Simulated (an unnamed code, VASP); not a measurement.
**WSe2 in VASP and in the unnamed code**

```
W Se
1.0
     3.31794    0.00000    0.00000
    -1.65897    3.00272    0.00000
     0.00000    0.00000   16.65814
W Se
1 2
Direct
  0.00000 0.00000 0.00000
  0.33333 0.66667 0.09979
  0.33333 0.66667 0.90021
```

Change from the starting cell: strain +0.0450 x Voigt [0, 1, 0, 0, 0, 0], atoms carried along.

Alike in both runs: task single point; functional PBEsol; k mesh 12 × 12 × 2; occupations gaussian, width 0.05 eV; no spin polarisation.

|  | VASP | unnamed code |
| --- | --- | --- |
| version | VASP 6.6.1 | unnamed code |
| potentials or method | VASP PAW PBE potentials, release 64 (W_sv, Se) | scalar-relativistic, plane waves, PAW |
| plane-wave cutoff (eV) | 520 | 420 |
| valence electrons in the cell | 26 | 46 |

VASP gave:

```
gap on the k mesh at the Fermi level (eV) : 1.31
least direct gap on the mesh (eV)         : 1.31
rms of the force components (eV/Å)        : 0.259
```

Which values does the unnamed code return?

gap on the k mesh at the Fermi level (eV): 1.31; least direct gap on the mesh (eV): 1.31; rms of the force components (eV/Å): 0.280.

VASP's potentials were made for PBE, not for PBEsol. Atom by atom the forces differ by 0.023 eV/Å (rms over components). VASP's potentials hold 26 valence electrons a cell and the unnamed code's 46, so a difference there can come from the potentials and not from the codes.

Spin-orbit coupling is off throughout.

Cost of the runs:

|  | VASP | unnamed code |
| --- | --- | --- |
| wall time | not given | 49 s |
| run on | 1 core | 1 thread |
| processor | Intel Xeon 6975P-C (Granite Rapids) | Intel Xeon at 2.5 GHz (Skylake/Cascade Lake) |
| launch command | `mpirun -np 1 vasp_std > vasp.out` | `dft run input.yaml --threads 1 --pin off --max-ram 2560MiB --backend cpu --events-out ev --progress --plain --runs-dir out` |

Each run was timed once on a shared host, so it is rough. A run may also have computed things that aren't shown. The unnamed code was a development build.
